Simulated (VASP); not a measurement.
# MoS2 (C2/m) in VASP: a series of runs, part 2 of 2

VASP 6.6.1.

**4. Single point, PBE+D3(BJ) (the part above a cut slid along it)**

INCAR

```
ALGO = Fast
EDIFF = 1E-7
ENCUT = 520
GGA = PE
ISIF = 2
ISMEAR = 0
IVDW = 12
LASPH = T
LCHARG = F
LREAL = F
LWAVE = F
NBANDS = 49
NELM = 80
PREC = Accurate
SIGMA = 0.15
```

KPOINTS

```
k-points
0
Gamma
  14 14 3
```

POSCAR

```
MoS2
1.0
   -1.5671157456     -2.7143240927      0.0000000000
    1.5671157456     -2.7143240927      0.0000000000
    0.0000000000     -4.5238734879     21.0649660373
Mo S
3 6
Direct
    0.4110375247      0.4110375247      0.7067549704
    0.2155314151      0.2155314151      0.1413623019
    0.3132844699      0.3132844699      0.4240586361
    0.5832204779      0.5832204779      0.5001354265
   -0.3190264673     -0.3190264673      0.7828317607
    0.4854674231      0.4854674231      0.2174390923
    0.9455954070      0.9455954070      0.0652855116
    0.0433484619      0.0433484619      0.3479818458
    0.1411015167      0.1411015167      0.6306781800
```

Potentials or basis: VASP PAW PBE potentials, release 64 (Mo_sv, S).

On the command line:

```console
cat potpaw_PBE.64/Mo_sv/POTCAR potpaw_PBE.64/S/POTCAR > POTCAR
mpirun -np 1 vasp_std > vasp.out
```

OUTCAR:

```text
EDIFF = 1E-7
   ENCUT = 520
   GGA = PE
   ISIF = 2
   ISMEAR = 0
   IVDW = 12
   LASPH = T
   LREAL = F
   NELM = 80
   PREC = Accurate
 IVDW          = 12

 ion  position               nearest neighbor table
   1  0.411  0.411  0.707-   5 2.42   5 2.42   5 2.42   9 2.42   9 2.42   9 2.42
   2  0.216  0.216  0.141-   7 2.42   7 2.42   7 2.42   6 2.42   6 2.42   6 2.42
   3  0.313  0.313  0.424-   8 2.42   8 2.42   8 2.42   4 2.42   4 2.42   4 2.42
   4  0.583  0.583  0.500-   3 2.42   3 2.42   3 2.42
   5  0.681  0.681  0.783-   1 2.42   1 2.42   1 2.42
   6  0.485  0.485  0.217-   2 2.42   2 2.42   2 2.42
   7  0.946  0.946  0.065-   2 2.42   2 2.42   2 2.42
   8  0.043  0.043  0.348-   3 2.42   3 2.42   3 2.42
   9  0.141  0.141  0.631-   1 2.42   1 2.42   1 2.42

  LATTYP: Found a base centered monoclinic cell.
 ALAT       =     5.4286481854
 B/A-ratio  =     0.5773502692
 C/A-ratio  =     3.8839112684
 COS(beta)  =    -0.0429120686

  Lattice vectors:

 A1 = (  -1.5671157456,  -2.7143240927,   0.0000000000)
 A2 = (   1.5671157456,  -2.7143240927,   0.0000000000)
 A3 = (   0.0000000000,   0.9047746975,  21.0649660373)

Analysis of symmetry for initial positions (statically):
=====================================================================
 Subroutine PRICEL returns:
 Original cell was already a primitive cell.

 Routine SETGRP: Setting up the symmetry group for a
 base centered monoclinic supercell.

 Subroutine GETGRP returns: Found  4 space group operations
 (whereof  2 operations were pure point group operations)
 out of a pool of  4 trial point group operations.

The static configuration has the point symmetry C_1h.
 The point group associated with its full space group is C_2h.

Analysis of symmetry for dynamics (positions and initial velocities):
=====================================================================
 Subroutine PRICEL returns:
 Original cell was already a primitive cell.

 Routine SETGRP: Setting up the symmetry group for a
 base centered monoclinic supercell.

 Subroutine GETGRP returns: Found  4 space group operations
 (whereof  2 operations were pure point group operations)
 out of a pool of  4 trial point group operations.

The dynamic configuration has the point symmetry C_1h.
 The point group associated with its full space group is C_2h.

 Subroutine INISYM returns: Found  4 space group operations
 (whereof  2 operations are pure point group operations),
 and found     1 'primitive' translations

----------------------------------------------------------------------------------------

                                     Primitive cell

  volume of cell :     179.2064

  direct lattice vectors                    reciprocal lattice vectors
    -1.567115746 -2.714324093  0.000000000    -0.319057480 -0.184207922 -0.039560156
     1.567115746 -2.714324093  0.000000000     0.319057480 -0.184207922 -0.039560156
     0.000000000 -4.523873488 21.064966037     0.000000000  0.000000000  0.047472187

  length of vectors
     3.134231491  3.134231491 21.545259931     0.370533723  0.370533723  0.047472187

  position of ions in fractional coordinates (direct lattice)
[... 55 lines left out ...]
  0.357143  0.000000  0.000000      4.000000
[... 16 lines left out ...]
  0.214286  0.142857  0.000000      4.000000
  0.285714  0.142857  0.000000      4.000000
 [... further k-points ...]
   k-points           NKPTS =    162   k-points in BZ     NKDIM =    162   number of bands    NBANDS=     49
   number of dos      NEDOS =    301   number of ions     NIONS =      9
   total plane-waves  NPLWV =  92160
   dimension x,y,z NGX =    24 NGY =   24 NGZ =  160
   dimension x,y,z NGXF=    48 NGYF=   48 NGZF=  320
   ions per type =               3   6
   NGX,Y,Z   is equivalent  to a cutoff of  12.73, 12.73, 12.35 a.u.
   NGXF,Y,Z  is equivalent  to a cutoff of  25.46, 25.46, 24.69 a.u.
 SYSTEM =  unknown system
   PREC   = accura    normal or accurate (medium, high low for compatibility)
   ISTART =      0    job   : 0-new  1-cont  2-samecut
   ICHARG =      2    charge: 1-file 2-atom 10-const
   ISPIN  =      1    spin polarized calculation?
   LNONCOLLINEAR =      F non collinear calculations
   LSORBIT =      F    spin-orbit coupling
   LASPH  =      T    aspherical Exc in radial PAW
   ENCUT  =  520.0 eV  38.22 Ry    6.18 a.u.   5.83  5.83 40.06*2*pi/ulx,y,z
   NELM   =     80;   NELMIN=  2; NELMDL= -5     # of ELM steps
   EDIFF  = 0.1E-06   stopping-criterion for ELM
   LREAL  =      F    real-space projection
   EDIFFG = 0.1E-05   stopping-criterion for IOM
   NSW    =      0    number of steps for IOM
   IBRION =     -1    ionic relax: 0-MD 1-quasi-New 2-CG
   NFREE  =      0    steps in history (QN), initial steepest desc. (CG)
   ISIF   =      2    stress and relaxation
   ISYM   =      2    0-nonsym 1-usesym 2-fastsym
   POTIM  = 0.5000    time-step for ionic-motion
   TEBEG  =    0.0;   TEEND  =   0.0 temperature during run
   PSTRESS=    0.0 pullay stress
   NELECT =      78.0000    total number of electrons
   NUPDOWN=      -1.0000    fix difference up-down
   EMIN   =  10.00;   EMAX   =-10.00  energy-range for DOS
   EFERMI =   0.00;   METHOD = LEGACY
   ISMEAR =     0;   SIGMA  =   0.15  broadening in eV -4-tet -1-fermi 0-gaus
   EFERMI_NEDOS =   21; number of points for ismear=-14 and -15
   IALGO  =     68    algorithm
   IMIX   =      4    mixing-type and parameters
     AMIX     =   0.40;   BMIX     =  1.00
     AMIX_MAG =   1.60;   BMIX_MAG =  1.00
  volume/ion in A,a.u.               =      19.91       134.37
  Fermi-wavevector in a.u.,A,eV,Ry     =   1.240667  2.344520 20.942826  1.539254
  Thomas-Fermi vector in A             =   2.375098
   LORBIT       =      0    0 simple, 1 ext, 2 COOP (PROOUT), +10 PAW based schemes
   GGA     = PE    functional components
   LHFCALC =     F    Hartree Fock is set to
   AEXX    =    0.0000 exact exchange contribution
   IVDW    =    12    specifies the selected vdW correction
   LEPSILON=     F    determine dielectric tensor
   LRPA    =     F    only Hartree local field effects (RPA)
 non-spin polarized calculation
 RMM-DIIS sequential band-by-band and
 Gauss-broadening in eV      SIGMA  =   0.15
  energy-cutoff  :      520.00
  volume of cell :      179.21
 maximum number of plane-waves:      4858
   NGX = 11   NGY = 11   NGZ = 81

 number of electron      78.0000000 magnetization

 Free energy of the ion-electron system (eV)
  ---------------------------------------------------
  ext. energy  EPLUGINS =         0.00000000
  ---------------------------------------------------
  free energy    TOTEN  =       -62.92105562 eV

  energy without entropy =      -62.89337792  energy(sigma->0) =      -62.90721677

 E-fermi :   6.3492     XC(G=0):  -9.8970

 val. band max:        6.3167257143   @ k =  -0.3571   0.2857   0.3333
 cond. band min:       6.3540635141   @ k =   0.2857   0.1429   0.0000
 fundamental gap:      0.0373377998
 Fermi energy:         6.3492035715

 k-point     1 :       0.0000    0.0000    0.0000
  band No.  band energies     occupation
      1     -55.3742      2.00000
      2     -55.3742      2.00000
      3     -55.3259      2.00000
      4     -29.4625      2.00000
      5     -29.4625      2.00000
      6     -29.4221      2.00000
[... 1237 lines left out ...]
     48       9.1096      0.00000
     49       9.5505      0.00000

 [... further k-points ...]

------------------------ aborting loop because EDIFF is reached ----------------------------------------

 Edisp (eV)   -3.70200

 E8    (eV) :    -1.5133

  FORCE on cell =-STRESS in cart. coord.  units (eV):
  Direction    XX          YY          ZZ          XY          YZ          ZX
  --------------------------------------------------------------------------------------
  -------------------------------------------------------------------------------------
  Total       0.04453     0.04540    -0.02359     0.00000     0.00051     0.00000
  in kB       0.39815     0.40589    -0.21092     0.00000     0.00460     0.00000
  external pressure =        0.20 kB  Pullay stress =        0.00 kB

 VOLUME and BASIS-vectors are now :
 -----------------------------------------------------------------------------
  energy-cutoff  :      520.00
  volume of cell :      179.21
      direct lattice vectors                 reciprocal lattice vectors
    -1.567115746 -2.714324093  0.000000000    -0.319057480 -0.184207922 -0.039560156
     1.567115746 -2.714324093  0.000000000     0.319057480 -0.184207922 -0.039560156
     0.000000000 -4.523873488 21.064966037     0.000000000  0.000000000  0.047472187

 POSITION                                       TOTAL-FORCE (eV/Angst)
 -----------------------------------------------------------------------------------
      0.00000     -5.42865     14.88777         0.000000     -0.000113     -0.016055
      0.00000     -1.80955      2.97779         0.000000      0.000113      0.016055
      0.00000     -3.61910      8.93278         0.000000     -0.000000      0.000000
      0.00000     -5.42865     10.53534         0.000000     -0.000009     -0.003661
      0.00000     -7.23820     16.49032         0.000000     -0.000022      0.070877
      0.00000     -3.61910      4.58035         0.000000     -0.000057      0.022781
      0.00000     -5.42865      1.37524         0.000000      0.000022     -0.070877
      0.00000     -1.80955      7.33023         0.000000      0.000009      0.003661
      0.00000     -3.61910     13.28521         0.000000      0.000057     -0.022781
 -----------------------------------------------------------------------------------
    total drift:                                0.000000      0.000005     -0.000047

  FREE ENERGIE OF THE ION-ELECTRON SYSTEM (eV)
  ---------------------------------------------------
  free  energy   TOTEN  =       -66.6230577893 eV

  energy  without entropy=      -66.5953800889  energy(sigma->0) =      -66.60921894
```

Wall time 41 min (1 thread of Oxide Virtual Turin-like, shared host); peak memory 1 GiB.

Results:

- Free energy: -66.6231 eV
- Pressure: 0.0 GPa
- Largest force: 0.071 eV/Å
- Band gap on the k mesh: zero (bands 39 and 40 overlap by 0.46 eV)
- Dispersion energy per atom: -0.411 eV

Forces on the atoms (eV/Å):
```
Mo   0.000  0.000 -0.016
Mo   0.000  0.000  0.016
Mo   0.000  0.000  0.000
S    0.000  0.000 -0.004
S    0.000  0.000  0.071
S    0.000  0.000  0.023
S    0.000  0.000 -0.071
S    0.000  0.000  0.004
S    0.000  0.000 -0.023
```

Caveat: the cell differs from its parent crystal (the part above a cut slid along it).

**5. Summary**

| cell | further INCAR settings | gap on the mesh (eV) | pressure (GPa) | largest force (eV/Å) |
| --- | --- | --- | --- | --- |
| a = 3.134, b = 3.134, c = 21.645 Å, angles 78.5, 78.5, 60.0°, 9 atoms | ALGO = Fast; EDIFF = 1e-06; NBANDS = 49 | none | 0.0 | 0.07 |
| a = 3.134, b = 3.134, c = 18.833 Å, angles 81.6, 81.6, 60.0°, 9 atoms | ALGO = Fast; EDIFF = 1e-07; NBANDS = 49 | none | -0.2 | 0.09 |
| a = 3.134, b = 3.134, c = 21.545 Å, angles 79.5, 79.5, 60.0°, 9 atoms | ALGO = Fast; EDIFF = 1e-07; NBANDS = 49 | none | 0.0 | 0.07 |

Alike in all rows: task single point; level PBE+D3(BJ); potentials or basis VASP PAW PBE potentials, release 64 (Mo_sv, S); no spin polarisation; k mesh 14 × 14 × 3; cutoff (eV) 520; smearing gaussian 0.15 eV.

Total energies depend on the potentials used, so only differences within one code and one set of settings carry meaning.

The gap in the log of VASP goes by the Fermi energy; the results here count the filled bands.